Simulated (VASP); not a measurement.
# BP in VASP: further runs

Runs on BP. Level: PBE+D3(BJ). Tasks: single point.

Program: VASP 6.6.1. These are calculated values, not measurements. Logs are shortened: lines on timing, memory, paths and dates and some standing lists are left out, and cuts for length are marked.

**1. The cell of the first run**

The cell holds a slab with vacuum, 4 atoms: a = 3.206 Å, b = 3.206 Å, c = 17.500 Å, α = 90.00°, β = 90.00°, γ = 120.00°.

**2. Single point, PBE+D3(BJ) (layers slid over each other)**

INCAR

```
SYSTEM = BP
PREC = Accurate
ENCUT = 420
EDIFF = 1E-6
ISMEAR = 0
SIGMA = 0.05
LREAL = .FALSE.
LASPH = .TRUE.
NELM = 120
ALGO = Normal
ISIF = 2
LWAVE = .FALSE.
LCHARG = .FALSE.
LDIPOL = .TRUE.
IDIPOL = 3
DIPOL = 0.5 0.5 0.377
GGA = PE
IVDW = 12
NBANDS = 16
GGA_COMPAT = .FALSE.
NELMDL = -8
```

KPOINTS

```
regular mesh
0
G
  9 9 1
  0 0 0
```

POSCAR

```
BP
1.0
    3.2059829824      0.0000000000      0.0000000000
   -1.6029914912      2.7764627069      0.0000000000
    0.0000000000      0.0000000000     17.5000000000
B P
2 2
Direct
    0.3333333333      0.6666666667      0.2571428571
    0.4444444444      0.5555555556      0.4960000000
    0.6666666667      0.3333333333      0.2571428571
    0.1111111111      0.8888888889      0.4960000000
```

Potentials or basis: VASP PAW PBE potentials, release 64 (B, P).

Run with:

```
$ cat potpaw_PBE.64/B/POTCAR potpaw_PBE.64/P/POTCAR > POTCAR
$ mpirun -np 1 vasp_std > vasp.out
```

OUTCAR:

```text
SYSTEM = BP
   PREC = Accurate
   ENCUT = 420
   EDIFF = 1E-6
   ISMEAR = 0
   LREAL = .FALSE.
   LASPH = .TRUE.
   NELM = 120
   ISIF = 2
   GGA = PE
   IVDW = 12
   NELMDL = -8
 IVDW          = 12

 ion  position               nearest neighbor table
   1  0.333  0.667  0.257-   3 1.85   3 1.85   3 1.85
   2  0.444  0.556  0.496-   4 1.85   4 1.85   4 1.85
   3  0.667  0.333  0.257-   1 1.85   1 1.85   1 1.85
   4  0.111  0.889  0.496-   2 1.85   2 1.85   2 1.85

  LATTYP: Found a hexagonal cell.
 ALAT       =     3.2059829824
 C/A-ratio  =     5.4585442581

  Lattice vectors:

 A1 = (   3.2059829824,   0.0000000000,   0.0000000000)
 A2 = (  -1.6029914912,   2.7764627069,   0.0000000000)
 A3 = (   0.0000000000,   0.0000000000,  17.5000000000)

Analysis of symmetry for initial positions (statically):
=====================================================================
 Subroutine PRICEL returns:
 Original cell was already a primitive cell.

 Routine SETGRP: Setting up the symmetry group for a
 hexagonal supercell.

 Subroutine GETGRP returns: Found  4 space group operations
 (whereof  2 operations were pure point group operations)
 out of a pool of 24 trial point group operations.

The static configuration has the point symmetry C_1h.
 The point group associated with its full space group is C_2h.

Analysis of symmetry for dynamics (positions and initial velocities):
=====================================================================
 Subroutine PRICEL returns:
 Original cell was already a primitive cell.

 Routine SETGRP: Setting up the symmetry group for a
 hexagonal supercell.

 Subroutine GETGRP returns: Found  4 space group operations
 (whereof  2 operations were pure point group operations)
 out of a pool of 24 trial point group operations.

The dynamic configuration has the point symmetry C_1h.
 The point group associated with its full space group is C_2h.

 Subroutine INISYM returns: Found  4 space group operations
 (whereof  2 operations are pure point group operations),
 and found     1 'primitive' translations

----------------------------------------------------------------------------------------

                                     Primitive cell

  volume of cell :     155.7726

  direct lattice vectors                    reciprocal lattice vectors
     3.205982982  0.000000000  0.000000000     0.311916815  0.180085257  0.000000000
    -1.602991491  2.776462707  0.000000000     0.000000000  0.360170514  0.000000000
     0.000000000  0.000000000 17.500000000     0.000000000  0.000000000  0.057142857
[... 99 lines left out ...]
   NUPDOWN=      -1.0000    fix difference up-down
   EMIN   =  10.00;   EMAX   =-10.00  energy-range for DOS
   EFERMI =   0.00;   METHOD = LEGACY
   ISMEAR =     0;   SIGMA  =   0.05  broadening in eV -4-tet -1-fermi 0-gaus
   EFERMI_NEDOS =   21; number of points for ismear=-14 and -15
   IALGO  =     38    algorithm
   IMIX   =      4    mixing-type and parameters
     AMIX     =   0.40;   BMIX     =  1.00
     AMIX_MAG =   1.60;   BMIX_MAG =  1.00
  volume/ion in A,a.u.               =      38.94       262.80
  Fermi-wavevector in a.u.,A,eV,Ry     =   0.766686  1.448827  7.997615  0.587808
  Thomas-Fermi vector in A             =   1.867079
   LORBIT       =      0    0 simple, 1 ext, 2 COOP (PROOUT), +10 PAW based schemes
   GGA     = PE    functional components
   LHFCALC =     F    Hartree Fock is set to
   AEXX    =    0.0000 exact exchange contribution
   IVDW    =    12    specifies the selected vdW correction
   LEPSILON=     F    determine dielectric tensor
   LRPA    =     F    only Hartree local field effects (RPA)
 non-spin polarized calculation
 Gauss-broadening in eV      SIGMA  =   0.05
  energy-cutoff  :      420.00
  volume of cell :      155.77
 maximum number of plane-waves:      3119
 NGX is ok and might be reduce to    24
   NGX = 11   NGY = 11   NGZ = 59

 dipolmoment           0.000000      0.000000      0.000033 electrons x Angstroem

 number of electron      16.0000000 magnetization

 dipolmoment           0.000000      0.000000     -0.000001 electrons x Angstroem

 Free energy of the ion-electron system (eV)
  ---------------------------------------------------
  ext. energy  EPLUGINS =         0.00000000
  ---------------------------------------------------
  free energy    TOTEN  =       -24.34065597 eV

  energy without entropy =      -24.34065597  energy(sigma->0) =      -24.34065597

 E-fermi :  -1.1864     XC(G=0):  -4.4458

 val. band max:       -1.3960386964   @ k =   0.3333   0.3333   0.0000
 cond. band min:      -0.7242242055   @ k =   0.3333   0.3333   0.0000
 fundamental gap:      0.6718144909
 Fermi energy:        -1.1864036258

 k-point     1 :       0.0000    0.0000    0.0000
  band No.  band energies     occupation
      1     -15.1846      2.00000
      2     -15.1154      2.00000
      3      -5.9213      2.00000
      4      -5.2901      2.00000
      5      -3.0891      2.00000
      6      -3.0855      2.00000
[... 433 lines left out ...]
      3      -9.2448      2.00000
      4      -9.1927      2.00000
      5      -7.0151      2.00000
      6      -6.9860      2.00000
[... 8 lines left out ...]
     15       6.2034      0.00000
     16       7.1535      0.00000

 [... further k-points ...]

------------------------ aborting loop because EDIFF is reached ----------------------------------------

 vacuum level on the upper side and lower side of the slab       (xc-potential included)        -0.139        -0.140

 Edisp (eV)   -0.64226

 E8    (eV) :    -0.2399

  FORCE on cell =-STRESS in cart. coord.  units (eV):
  Direction    XX          YY          ZZ          XY          YZ          ZX
  --------------------------------------------------------------------------------------
  -------------------------------------------------------------------------------------
  Total      -0.22903    -0.21433    -0.36426     0.01273     0.01936    -0.03354
  in kB      -2.35568    -2.20447    -3.74656     0.13095     0.19917    -0.34498
  external pressure =       -2.77 kB  Pullay stress =        0.00 kB

 VOLUME and BASIS-vectors are now :
 -----------------------------------------------------------------------------
  energy-cutoff  :      420.00
  volume of cell :      155.77
      direct lattice vectors                 reciprocal lattice vectors
     3.205982982  0.000000000  0.000000000     0.311916815  0.180085257  0.000000000
    -1.602991491  2.776462707  0.000000000     0.000000000  0.360170514  0.000000000
     0.000000000  0.000000000 17.500000000     0.000000000  0.000000000  0.057142857

 POSITION                                       TOTAL-FORCE (eV/Angst)
 -----------------------------------------------------------------------------------
     -0.00000      1.85098      4.50000         0.004728     -0.002729      0.022908
      0.53433      1.54248      8.68000        -0.004728      0.002729     -0.022908
      1.60299      0.92549      4.50000         0.003297     -0.001904      0.059938
     -1.06866      2.46797      8.68000        -0.003297      0.001904     -0.059938
 -----------------------------------------------------------------------------------
    total drift:                               -0.000001      0.000000     -0.000027

  FREE ENERGIE OF THE ION-ELECTRON SYSTEM (eV)
  ---------------------------------------------------
  free  energy   TOTEN  =       -24.9829124238 eV

  energy  without entropy=      -24.9829124238  energy(sigma->0) =      -24.98291242

 vacuum level on the upper side and lower side of the slab         3.582         3.581
```

Run time: 68 s. Hardware: 1 thread of Intel Xeon 8481C, shared host; peak memory 0.26 GiB.

Results:

```
Free energy                : -24.9829 eV
Largest force              : 0.060 eV/Å
Band gap on the k mesh     : 0.67 eV
Dispersion energy per atom : -0.161 eV
```

Forces on the atoms (eV/Å):
```
B    0.005 -0.003  0.023
B   -0.005  0.003 -0.023
P    0.003 -0.002  0.060
P   -0.003  0.002 -0.060
```

Caveat: the cell differs from its parent crystal (layers slid over each other); semilocal functionals underestimate gaps, and a narrow one can read as zero.

**3. Single point, PBE+D3(BJ) (layers slid over each other)**

INCAR

```
PREC = Accurate
ENCUT = 420
EDIFF = 1E-6
ISMEAR = 0
SIGMA = 0.05
LREAL = F
LASPH = T
NELM = 120
ALGO = Normal
ISIF = 2
LWAVE = F
LCHARG = F
LDIPOL = T
IDIPOL = 3
DIPOL = 0.5 0.5 0.377
GGA = PE
IVDW = 12
NBANDS = 16
GGA_COMPAT = F
NELMDL = -8
```

KPOINTS

```
regular mesh
0
Gamma
  9 9 1
```

POSCAR

```
BP
1.0
    3.2059829824      0.0000000000      0.0000000000
   -1.6029914912      2.7764627069      0.0000000000
    0.0000000000      0.0000000000     17.5000000000
B P
2 2
Direct
    0.3333333333      0.6666666667      0.2571428571
    1.1111111111     -0.1111111111      0.4960000000
    0.6666666667      0.3333333333      0.2571428571
    0.7777777778      0.2222222222      0.4960000000
```

Potentials or basis: VASP PAW PBE potentials, release 64 (B, P).

Run with:

```
$ cat potpaw_PBE.64/B/POTCAR potpaw_PBE.64/P/POTCAR > POTCAR
$ mpirun -np 1 vasp_std > vasp.out
```

OUTCAR:

```text
PREC = Accurate
   ENCUT = 420
   EDIFF = 1E-6
   ISMEAR = 0
   LREAL = F
   LASPH = T
   NELM = 120
   ISIF = 2
   GGA = PE
   IVDW = 12
   NELMDL = -8
 IVDW          = 12

 ion  position               nearest neighbor table
   1  0.333  0.667  0.257-   3 1.85   3 1.85   3 1.85
   2  0.111  0.889  0.496-   4 1.85   4 1.85   4 1.85
   3  0.667  0.333  0.257-   1 1.85   1 1.85   1 1.85
   4  0.778  0.222  0.496-   2 1.85   2 1.85   2 1.85

  LATTYP: Found a hexagonal cell.
 ALAT       =     3.2059829824
 C/A-ratio  =     5.4585442581

  Lattice vectors:

 A1 = (   3.2059829824,   0.0000000000,   0.0000000000)
 A2 = (  -1.6029914912,   2.7764627069,   0.0000000000)
 A3 = (   0.0000000000,   0.0000000000,  17.5000000000)

Analysis of symmetry for initial positions (statically):
=====================================================================
 Subroutine PRICEL returns:
 Original cell was already a primitive cell.

 Routine SETGRP: Setting up the symmetry group for a
 hexagonal supercell.

 Subroutine GETGRP returns: Found  4 space group operations
 (whereof  2 operations were pure point group operations)
 out of a pool of 24 trial point group operations.

The static configuration has the point symmetry C_1h.
 The point group associated with its full space group is C_2h.

Analysis of symmetry for dynamics (positions and initial velocities):
=====================================================================
 Subroutine PRICEL returns:
 Original cell was already a primitive cell.

 Routine SETGRP: Setting up the symmetry group for a
 hexagonal supercell.

 Subroutine GETGRP returns: Found  4 space group operations
 (whereof  2 operations were pure point group operations)
 out of a pool of 24 trial point group operations.

The dynamic configuration has the point symmetry C_1h.
 The point group associated with its full space group is C_2h.

 Subroutine INISYM returns: Found  4 space group operations
 (whereof  2 operations are pure point group operations),
[... 127 lines left out ...]
   IVDW    =    12    specifies the selected vdW correction
   LEPSILON=     F    determine dielectric tensor
   LRPA    =     F    only Hartree local field effects (RPA)
 non-spin polarized calculation
 Gauss-broadening in eV      SIGMA  =   0.05
  energy-cutoff  :      420.00
  volume of cell :      155.77
 maximum number of plane-waves:      3119
 NGX is ok and might be reduce to    24
   NGX = 11   NGY = 11   NGZ = 59

 dipolmoment           0.000000      0.000000      0.000031 electrons x Angstroem

 number of electron      16.0000000 magnetization

 dipolmoment           0.000000      0.000000     -0.000001 electrons x Angstroem

 Free energy of the ion-electron system (eV)
  ---------------------------------------------------
  ext. energy  EPLUGINS =         0.00000000
  ---------------------------------------------------
  free energy    TOTEN  =       -24.33605650 eV

  energy without entropy =      -24.33605650  energy(sigma->0) =      -24.33605650

 E-fermi :  -1.0174     XC(G=0):  -4.4442

 val. band max:       -1.2370184322   @ k =   0.3333   0.3333   0.0000
 cond. band min:      -0.6545339072   @ k =   0.3333   0.3333   0.0000
 fundamental gap:      0.5824845249
 Fermi energy:        -1.0173590038

 k-point     1 :       0.0000    0.0000    0.0000
  band No.  band energies     occupation
      1     -15.1856      2.00000
      2     -15.1156      2.00000
      3      -5.9250      2.00000
      4      -5.2892      2.00000
      5      -3.0917      2.00000
      6      -3.0851      2.00000
[... 433 lines left out ...]
      3      -9.2310      2.00000
      4      -9.2055      2.00000
      5      -7.0129      2.00000
      6      -6.9877      2.00000
[... 8 lines left out ...]
     15       6.2276      0.00000
     16       6.8773      0.00000

 [... further k-points ...]

------------------------ aborting loop because EDIFF is reached ----------------------------------------

 vacuum level on the upper side and lower side of the slab       (xc-potential included)        -0.137        -0.139

 Edisp (eV)   -0.64208

 E8    (eV) :    -0.2398

  FORCE on cell =-STRESS in cart. coord.  units (eV):
  Direction    XX          YY          ZZ          XY          YZ          ZX
  --------------------------------------------------------------------------------------
  -------------------------------------------------------------------------------------
  Total      -0.25674    -0.23397    -0.30422     0.01972    -0.01232     0.02135
  in kB      -2.64071    -2.40646    -3.12901     0.20287    -0.12676     0.21955
  external pressure =       -2.73 kB  Pullay stress =        0.00 kB

 VOLUME and BASIS-vectors are now :
 -----------------------------------------------------------------------------
  energy-cutoff  :      420.00
  volume of cell :      155.77
      direct lattice vectors                 reciprocal lattice vectors
     3.205982982  0.000000000  0.000000000     0.311916815  0.180085257  0.000000000
    -1.602991491  2.776462707  0.000000000     0.000000000  0.360170514  0.000000000
     0.000000000  0.000000000 17.500000000     0.000000000  0.000000000  0.057142857

 POSITION                                       TOTAL-FORCE (eV/Angst)
 -----------------------------------------------------------------------------------
     -0.00000      1.85098      4.50000         0.005318     -0.003070      0.015727
     -1.06866      2.46797      8.68000        -0.005318      0.003070     -0.015727
      1.60299      0.92549      4.50000        -0.010427      0.006020      0.052788
      2.13732      0.61699      8.68000         0.010427     -0.006020     -0.052788
 -----------------------------------------------------------------------------------
    total drift:                               -0.000001      0.000000     -0.000027

  FREE ENERGIE OF THE ION-ELECTRON SYSTEM (eV)
  ---------------------------------------------------
  free  energy   TOTEN  =       -24.9781402551 eV

  energy  without entropy=      -24.9781402551  energy(sigma->0) =      -24.97814026

 vacuum level on the upper side and lower side of the slab         3.588         3.587
```

OSZICAR:

```text
N       E                     dE             d eps       ncg     rms          rms(c)
DAV:   1     0.710421817025E+02    0.71042E+02   -0.49376E+03   800   0.638E+02
DAV:   2    -0.193089602554E+02   -0.90351E+02   -0.80780E+02  1136   0.137E+02
DAV:   3    -0.259141903149E+02   -0.66052E+01   -0.65316E+01  1048   0.424E+01
DAV:   4    -0.260414572009E+02   -0.12727E+00   -0.12703E+00  1144   0.687E+00
[... 14 lines left out ...]
DAV:  19    -0.243359968329E+02   -0.21864E-03   -0.27742E-05   976   0.217E-02    0.226E-02
DAV:  20    -0.243360420520E+02   -0.45219E-04   -0.47450E-06  1008   0.102E-02    0.101E-02
DAV:  21    -0.243360494590E+02   -0.74070E-05   -0.55207E-07   824   0.340E-03    0.585E-04
DAV:  22    -0.243360557303E+02   -0.62713E-05   -0.47864E-07   784   0.229E-03    0.171E-03
DAV:  23    -0.243360564979E+02   -0.76758E-06   -0.35866E-08   848   0.845E-04
   1 F= -.24978140E+02 E0= -.24978140E+02  d E =-.289075E-11
```

It took 79 s on 1 thread of Intel Xeon 8481C, shared host; peak memory 0.26 GiB.

What came out:

- Free energy: -24.9781 eV
- Largest force: 0.054 eV/Å
- Band gap on the k mesh: 0.58 eV
- Dispersion energy per atom: -0.161 eV

Forces on the atoms (eV/Å):
```
B    0.005 -0.003  0.016
B   -0.005  0.003 -0.016
P   -0.010  0.006  0.053
P    0.010 -0.006 -0.053
```

Levels at points of the mesh, in eV from the valence-band top:
```
           k point  band 6  band 7  band 8  band 9  band 10  band 11
(0.00, 0.00, 0.00)   -1.85   -1.84   -1.84    3.43     4.30     4.46
```

Caveat: the cell differs from its parent crystal (layers slid over each other); semilocal functionals underestimate gaps, and a narrow one can read as zero.

**4. Single point, PBE+D3(BJ) (layers slid over each other)**

INCAR

```
SYSTEM = BP
PREC = Accurate
ENCUT = 420
EDIFF = 1E-6
ISMEAR = 0
SIGMA = 0.05
LREAL = .False.
LASPH = .True.
NELM = 120
ALGO = Normal
ISIF = 2
LWAVE = .False.
LCHARG = .False.
LDIPOL = .True.
IDIPOL = 3
DIPOL = 0.5 0.5 0.394
GGA = PE
IVDW = 12
NBANDS = 16
GGA_COMPAT = .False.
NELMDL = -8
```

KPOINTS

```
Automatic mesh
0
Gamma
  9 9 1
  0 0 0
```

POSCAR

```
BP
1.0
    3.2059829824      0.0000000000      0.0000000000
   -1.6029914912      2.7764627069      0.0000000000
    0.0000000000      0.0000000000     17.5000000000
B P
2 2
Direct
    0.3333333333      0.6666666667      0.2571428571
    0.7777777778      0.2222222222      0.5302857143
    0.6666666667      0.3333333333      0.2571428571
    0.4444444444      0.5555555556      0.5302857143
```

Run with:

```
$ cat potpaw_PBE.64/B/POTCAR potpaw_PBE.64/P/POTCAR > POTCAR
$ mpirun -np 1 vasp_std > vasp.out
```

Run time: 67 s. Hardware: 1 thread of Intel Xeon (Emerald Rapids), shared host; peak memory 0.26 GiB.

Results (log left out):

```
Free energy                : -24.9364 eV
Largest force              : 0.042 eV/Å
Band gap on the k mesh     : 0.84 eV
Dispersion energy per atom : -0.148 eV
```

Forces in eV/Å, atoms in the order of the input:
```
B   -0.001  0.001  0.017
B    0.001 -0.001 -0.017
P    0.001 -0.001  0.042
P   -0.001  0.001 -0.042
```

Levels at points of the mesh, in eV from the valence-band top:
```tsv
k point	band 6	band 7	band 8	band 9	band 10	band 11
(0.00, 0.00, 0.00)	-1.68	-1.68	-1.68	3.50	4.37	4.64
```

Caveat: the cell differs from its parent crystal (layers slid over each other).

**5. Overview**

```tsv
cell	gap on the mesh (eV)	largest force (eV/Å)
as given, atomic positions A	0.67	0.06
as given, atomic positions B	0.58	0.05
as given, atomic positions C	0.84	0.04
```

Alike in all rows: task single point; level PBE+D3(BJ); potentials or basis VASP PAW PBE potentials, release 64 (B, P); no spin polarisation; k mesh 9 × 9 × 1; cutoff (eV) 420; smearing gaussian 0.05 eV.

Caveats: semilocal functionals underestimate gaps, and a narrow one can read as zero (at least some runs).

Total energies depend on the potentials used, so only differences within one code and one set of settings carry meaning.
